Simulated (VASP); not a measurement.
# Ga15H2N16 (a cell with a defect) in VASP: single point with PBE

Aim: the single point of Ga15H2N16 (a cell with a defect) with PBE.

Program: VASP 6.6.1. These are calculated values, not measurements. Logs are shortened: lines on timing, memory, paths and dates and some standing lists are left out, and cuts for length are marked.

### 1 The cell of the first run

The cell holds a defect, 33 atoms: a = 6.437 Å, b = 6.437 Å, c = 10.487 Å, α = 90.00°, β = 90.00°, γ = 120.00°.

### 2 Single point, PBE

File INCAR:

```
SYSTEM = Ga15H2N16
PREC = Accurate
ENCUT = 520
EDIFF = 1E-7
ISMEAR = -1
SIGMA = 0.01
LREAL = Auto
LASPH = .TRUE.
NELM = 60
ALGO = Normal
ISIF = 2
LWAVE = .FALSE.
LCHARG = .FALSE.
GGA = PE
NELECT = 278.0
NBANDS = 160
```

File KPOINTS:

```
Automatic mesh
0
Gamma
  2 2 2
  0.5 0.5 0.5
```

File POSCAR:

```
Ga15H2N16
1.0
    6.4372426918      0.0000000000      0.0000000000
   -3.2186213459      5.5748157015      0.0000000000
    0.0000000000      0.0000000000     10.4870679887
Ga N H
15 16 2
Direct
    0.3349113058      0.1664355005      0.2472507025
    0.1671150735      0.3391951734      0.5008413139
    0.3396006222      0.1659151332      0.7469517198
    0.1636536384      0.3325247015      0.9984099088
    0.3334146688      0.6664349686      0.2496106345
    0.1554304158      0.8276180189      0.4998617370
    0.3328490824      0.6645792312      0.7479725986
    0.1624484510      0.8326617595      0.9985848276
    0.8320385622      0.1654261658      0.2471673024
    0.8279635095      0.1651205664      0.7468969156
    0.6644300846      0.3333887423      0.9966368663
    0.8336967819      0.6660085387      0.2545631814
    0.6669895012      0.8253241126      0.4996274832
    0.8269663196      0.6522036790      0.7446186216
    0.6646990594      0.8322528704      0.9987049830
    0.3234072153      0.1671639659      0.4350184685
    0.1664391910      0.3332529711      0.1876473770
    0.3290729341      0.1652891934      0.9394083892
    0.1656423829      0.3303231059      0.6884007564
    0.3327903474      0.6699929705      0.4381647840
    0.1667807824      0.8325753543      0.1872394524
    0.3308406370      0.6659703937      0.9376829055
    0.1646602927      0.8303974843      0.6890233108
    0.8387259272      0.1629332610      0.4357109415
    0.6673865063      0.3337314585      0.1870509213
    0.8318064719      0.1646058451      0.9392530423
    0.6640614332      0.3258676408      0.6929746634
    0.8357972913      0.6751831915      0.4358543266
    0.6651080355      0.8318164241      0.1873207162
    0.8310911448      0.6668623737      0.9382525812
    0.6660885175      0.8297262949      0.6884349547
    0.4982895744      0.2760368116      0.4681915091
    0.7655524040      0.2619433653      0.4710648718
```

Potentials or basis: VASP PAW PBE potentials, release 64 (Ga_d, N, H).

On the command line:

```console
cat potpaw_PBE.64/Ga_d/POTCAR potpaw_PBE.64/N/POTCAR potpaw_PBE.64/H/POTCAR > POTCAR
mpirun -np 1 vasp_std > vasp.out
```

OUTCAR:

```text
SYSTEM = Ga15H2N16
   PREC = Accurate
   ENCUT = 520
   EDIFF = 1E-7
   ISMEAR = -1
   LREAL = Auto
   LASPH = .TRUE.
   NELM = 60
   ISIF = 2
   GGA = PE
   NELECT = 278.0

 ion  position               nearest neighbor table
   1  0.335  0.166  0.247-  25 1.96  21 1.96  16 1.97  17 1.97
   2  0.167  0.339  0.501-  24 1.96  16 1.96  20 1.96  19 1.97
   3  0.340  0.166  0.747-  27 1.90  23 1.97  19 1.98  18 2.02
   4  0.164  0.333  0.998-  26 1.95  18 1.95  22 1.96  17 1.98
   5  0.333  0.666  0.250-  29 1.96  21 1.97  17 1.97  20 1.98
   6  0.155  0.828  0.500-  28 1.90  20 1.98  23 1.98  16 2.01
[... 18 lines left out ...]
  25  0.667  0.334  0.187-   1 1.96   9 1.96  12 1.98  11 2.00
  26  0.832  0.165  0.939-   4 1.95  15 1.95  11 1.97  10 2.02
  27  0.664  0.326  0.693-   3 1.90  10 1.90  14 1.90
  28  0.836  0.675  0.436-  13 1.90  12 1.90   6 1.90
  29  0.665  0.832  0.187-   5 1.96   9 1.96  15 1.98  12 1.99
  30  0.831  0.667  0.938-   8 1.95  15 1.96  11 1.96  14 2.03
  31  0.666  0.830  0.688-   7 1.96  10 1.97  14 1.98  13 1.98
  32  0.498  0.276  0.468-  16 1.04
  33  0.766  0.262  0.471-  24 1.03

  LATTYP: Found a hexagonal cell.
 ALAT       =     6.4372426918
 C/A-ratio  =     1.6291242215

  Lattice vectors:

 A1 = (   6.4372426918,   0.0000000000,   0.0000000000)
 A2 = (  -3.2186213459,   5.5748157015,   0.0000000000)
 A3 = (   0.0000000000,   0.0000000000,  10.4870679887)

Analysis of symmetry for initial positions (statically):
=====================================================================
 Subroutine PRICEL returns:
 Original cell was already a primitive cell.

 Routine SETGRP: Setting up the symmetry group for a
 hexagonal supercell.

 Subroutine GETGRP returns: Found  1 space group operations
 (whereof  1 operations were pure point group operations)
 out of a pool of 24 trial point group operations.

The static configuration has the point symmetry C_1 .

Analysis of symmetry for dynamics (positions and initial velocities):
=====================================================================
 Subroutine PRICEL returns:
 Original cell was already a primitive cell.

 Routine SETGRP: Setting up the symmetry group for a
 hexagonal supercell.

 Subroutine GETGRP returns: Found  1 space group operations
 (whereof  1 operations were pure point group operations)
 out of a pool of 24 trial point group operations.

The dynamic configuration has the point symmetry C_1 .

 Subroutine INISYM returns: Found  1 space group operations
 (whereof  1 operations are pure point group operations),
 and found     1 'primitive' translations

----------------------------------------------------------------------------------------

                                     Primitive cell

  volume of cell :     376.3436

  direct lattice vectors                    reciprocal lattice vectors
     6.437242692  0.000000000  0.000000000     0.155346015  0.089689064  0.000000000
    -3.218621346  5.574815702  0.000000000     0.000000000  0.179378127  0.000000000
     0.000000000  0.000000000 10.487067989     0.000000000  0.000000000  0.095355537

  length of vectors
     6.437242692  6.437242692 10.487067989     0.179378127  0.179378127  0.095355537

  position of ions in fractional coordinates (direct lattice)
     0.334911306  0.166435501  0.247250702
     0.167115073  0.339195173  0.500841314
     0.339600622  0.165915133  0.746951720
     0.163653638  0.332524701  0.998409909
     0.333414669  0.666434969  0.249610635
     0.155430416  0.827618019  0.499861737
[... 25 lines left out ...]
     0.498289574  0.276036812  0.468191509
     0.765552404  0.261943365  0.471064872

  ion indices of the primitive-cell ions
   primitive index   ion index
                 1           1
                 2           2
                 3           3
                 4           4
                 5           5
                 6           6
[... 25 lines left out ...]
                32          32
                33          33

----------------------------------------------------------------------------------------

 KPOINTS: Automatic mesh

Automatic generation of k-mesh.
 Grid dimensions read from file:
 generate k-points for:    2    2    2

 Generating k-lattice:

  Cartesian coordinates                     Fractional coordinates (reciprocal lattice)
     0.077673008  0.044844532  0.000000000     0.500000000 -0.000000000  0.000000000
     0.000000000  0.089689064  0.000000000     0.000000000  0.500000000  0.000000000
     0.000000000  0.000000000  0.047677769     0.000000000  0.000000000  0.500000000

  Length of vectors
     0.089689064  0.089689064  0.047677769

  Shift w.r.t. Gamma in fractional coordinates (k-lattice)
     0.500000000  0.500000000  0.500000000

 Subroutine IBZKPT returns following result:
 ===========================================

 Found     12 irreducible k-points:

 Following reciprocal coordinates:
            Coordinates               Weight
  0.250000  0.250000  0.250000      2.000000
 -0.250000  0.500000  0.250000      2.000000
  0.500000  0.250000  0.250000      2.000000
 -0.250000 -0.250000  0.250000      2.000000
  0.250000  0.500000  0.250000      2.000000
  0.500000 -0.250000  0.250000      2.000000
 -0.250000  0.250000  0.250000      2.000000
 -0.250000  0.000000  0.250000      2.000000
  0.000000 -0.250000  0.250000      2.000000
  0.250000 -0.250000  0.250000      2.000000
  0.250000 -0.000000  0.250000      2.000000
  0.000000  0.250000  0.250000      2.000000
   k-points           NKPTS =     12   k-points in BZ     NKDIM =     12   number of bands    NBANDS=    160
   number of dos      NEDOS =    301   number of ions     NIONS =     33
   total plane-waves  NPLWV = 184320
   dimension x,y,z NGX =    48 NGY =   48 NGZ =   80
   dimension x,y,z NGXF=    96 NGYF=   96 NGZF=  160
   ions per type =              15  16   2
   NGX,Y,Z   is equivalent  to a cutoff of  12.40, 12.40, 12.68 a.u.
   NGXF,Y,Z  is equivalent  to a cutoff of  24.79, 24.79, 25.36 a.u.
 SYSTEM =  Ga15H2N16
   PREC   = accura    normal or accurate (medium, high low for compatibility)
   ISTART =      0    job   : 0-new  1-cont  2-samecut
   ICHARG =      2    charge: 1-file 2-atom 10-const
   ISPIN  =      1    spin polarized calculation?
   LNONCOLLINEAR =      F non collinear calculations
   LSORBIT =      F    spin-orbit coupling
   LASPH  =      T    aspherical Exc in radial PAW
   ENCUT  =  520.0 eV  38.22 Ry    6.18 a.u.  11.97 11.97 19.50*2*pi/ulx,y,z
   NELM   =     60;   NELMIN=  2; NELMDL= -5     # of ELM steps
   EDIFF  = 0.1E-06   stopping-criterion for ELM
   LREAL  =      T    real-space projection
   EDIFFG = 0.1E-05   stopping-criterion for IOM
   NSW    =      0    number of steps for IOM
   IBRION =     -1    ionic relax: 0-MD 1-quasi-New 2-CG
   NFREE  =      0    steps in history (QN), initial steepest desc. (CG)
   ISIF   =      2    stress and relaxation
   ISYM   =      2    0-nonsym 1-usesym 2-fastsym
   POTIM  = 0.5000    time-step for ionic-motion
   TEBEG  =    0.0;   TEEND  =   0.0 temperature during run
   PSTRESS=    0.0 pullay stress
   NELECT =     278.0000    total number of electrons
   NUPDOWN=      -1.0000    fix difference up-down
   EMIN   =  10.00;   EMAX   =-10.00  energy-range for DOS
   EFERMI =   0.00;   METHOD = LEGACY
   ISMEAR =    -1;   SIGMA  =   0.01  broadening in eV -4-tet -1-fermi 0-gaus
   EFERMI_NEDOS =   21; number of points for ismear=-14 and -15
   IALGO  =     38    algorithm
   IMIX   =      4    mixing-type and parameters
     AMIX     =   0.40;   BMIX     =  1.00
     AMIX_MAG =   1.60;   BMIX_MAG =  1.00
  volume/ion in A,a.u.               =      11.40        76.96
  Fermi-wavevector in a.u.,A,eV,Ry     =   1.479886  2.796579 29.797611  2.190063
  Thomas-Fermi vector in A             =   2.593988
   LORBIT       =      0    0 simple, 1 ext, 2 COOP (PROOUT), +10 PAW based schemes
   GGA     = PE    functional components
   LHFCALC =     F    Hartree Fock is set to
   AEXX    =    0.0000 exact exchange contribution
   IVDW    =     0    specifies the selected vdW correction
   LEPSILON=     F    determine dielectric tensor
   LRPA    =     F    only Hartree local field effects (RPA)
 non-spin polarized calculation
  energy-cutoff  :      520.00
  volume of cell :      376.34
 maximum number of plane-waves:     10144
   NGX = 23   NGY = 23   NGZ = 39

 number of electron     277.9999976 magnetization

 Free energy of the ion-electron system (eV)
  ---------------------------------------------------
  ext. energy  EPLUGINS =         0.00000000
  ---------------------------------------------------
  free energy    TOTEN  =      -191.28483661 eV

  energy without entropy =     -191.28483661  energy(sigma->0) =     -191.28483661

 E-fermi :   5.3044     XC(G=0): -11.3573

 val. band max:        5.0773106254   @ k =  -0.2500   0.2500   0.2500
 cond. band min:       7.7259572502   @ k =  -0.2500   0.2500   0.2500
 fundamental gap:      2.6486466248
 Fermi energy:         5.3044227754

 k-point     1 :       0.2500    0.2500    0.2500
  band No.  band energies     occupation
      1     -11.0924      2.00000
      2     -10.8161      2.00000
      3     -10.6623      2.00000
      4     -10.4935      2.00000
      5     -10.4380      2.00000
      6     -10.4046      2.00000
[... 143 lines left out ...]
    150      10.6850      0.00000
    151      10.7717      0.00000

 k-point     2 :      -0.2500    0.5000    0.2500
  band No.  band energies     occupation
      1     -11.0943      2.00000
      2     -10.8132      2.00000
      3     -10.6651      2.00000
      4     -10.4933      2.00000
      5     -10.4356      2.00000
      6     -10.4071      2.00000
[... 1683 lines left out ...]
    150       9.9930      0.00000
    151      10.2418      0.00000
 [bands above 151 left out]

------------------------ aborting loop because EDIFF is reached ----------------------------------------

  FORCE on cell =-STRESS in cart. coord.  units (eV):
  Direction    XX          YY          ZZ          XY          YZ          ZX
  --------------------------------------------------------------------------------------
  -------------------------------------------------------------------------------------
  Total       11.4233928      9.5898313     10.9181027     -0.3662311     -0.8636361      0.0319630
  in kB       48.6318973     40.8260223     46.4807662     -1.5591262     -3.6766887      0.1360735
  external PRESSURE =      45.3128953 kB  Pullay stress =       0.0000000 kB

 VOLUME and BASIS-vectors are now :
 -----------------------------------------------------------------------------
  energy-cutoff  :      520.00
  volume of cell :      376.34
      direct lattice vectors                 reciprocal lattice vectors
     6.437242692  0.000000000  0.000000000     0.155346015  0.089689064  0.000000000
    -3.218621346  5.574815702  0.000000000     0.000000000  0.179378127  0.000000000
     0.000000000  0.000000000 10.487067989     0.000000000  0.000000000  0.095355537

 POSITION                                       TOTAL-FORCE (eV/Angst)
 -----------------------------------------------------------------------------------
      1.62021      0.92785      2.59293        -0.057122      0.010793     -0.009337
     -0.01598      1.89095      5.25236         0.001297     -0.028219      0.067878
      1.65207      0.92495      7.83333        -0.021159      0.054148      0.052382
     -0.01679      1.85376     10.47039         0.054551     -0.044379      0.057295
      0.00127      3.71525      2.61768        -0.060109      0.045076      0.053238
     -1.66325      4.61382      5.24208         0.005261     -0.029295      0.032166
[... 25 lines left out ...]
      2.31915      1.53885      4.90996        -0.282813     -0.332140     -0.061883
      4.08495      1.46029      4.94009         0.056698     -0.015835     -0.007800
 -----------------------------------------------------------------------------------
    total drift:                               -0.000605      0.001366     -0.005105

  FREE ENERGIE OF THE ION-ELECTRON SYSTEM (eV)
  ---------------------------------------------------
  free  energy   TOTEN  =      -191.2848366135 eV

  energy  without entropy=     -191.2848366135  energy(sigma->0) =     -191.28483661
```

Run time: 19 min. Hardware: 1 thread of AMD EPYC 9R45 (Zen 5), shared host; peak memory 0.7 GiB.

Results:

```
Free energy   : -191.2848 eV
Largest force : 0.441 eV/Å
```

Forces in eV/Å, atoms in the order of the input:
```
Ga  -0.057  0.011 -0.009
Ga   0.001 -0.028  0.068
Ga  -0.021  0.054  0.052
Ga   0.055 -0.044  0.057
Ga  -0.060  0.045  0.053
Ga   0.005 -0.029  0.032
Ga  -0.031  0.032  0.061
Ga   0.049 -0.012  0.067
Ga  -0.051  0.030  0.064
Ga  -0.064  0.047  0.072
Ga   0.054 -0.036  0.030
Ga  -0.055  0.051  0.089
Ga   0.083 -0.034  0.046
Ga  -0.064  0.012  0.044
Ga   0.060 -0.009  0.068
N    0.261  0.162  0.107
N    0.002 -0.010 -0.059
N   -0.008 -0.016 -0.069
N    0.001  0.001 -0.071
N   -0.009 -0.017 -0.038
N    0.034  0.004 -0.060
N   -0.014 -0.004 -0.073
N    0.007 -0.010 -0.138
N   -0.014  0.019 -0.052
N   -0.019 -0.030 -0.053
N    0.014 -0.002 -0.042
N   -0.018  0.011  0.103
N    0.078  0.170 -0.072
N   -0.005  0.008 -0.075
N    0.021 -0.001 -0.083
N   -0.009 -0.026 -0.052
H   -0.283 -0.332 -0.062
H    0.057 -0.016 -0.008
```

Levels at points of the mesh, in eV from the Fermi level:
```tsv
k point	band 136	band 137	band 138	band 139	band 140	band 141	band 142	band 143
(0.25, 0.25, 0.25)	-1.38	-1.31	-0.95	-0.31	3.37	4.14	4.23	4.32
```

Caveat: the k points lie up to 0.56 Å⁻¹ apart; the cell carries a net charge on a neutralising background, which shifts energy and pressure; the cell is charged against a uniform background, so pressure and absolute levels hang on convention.
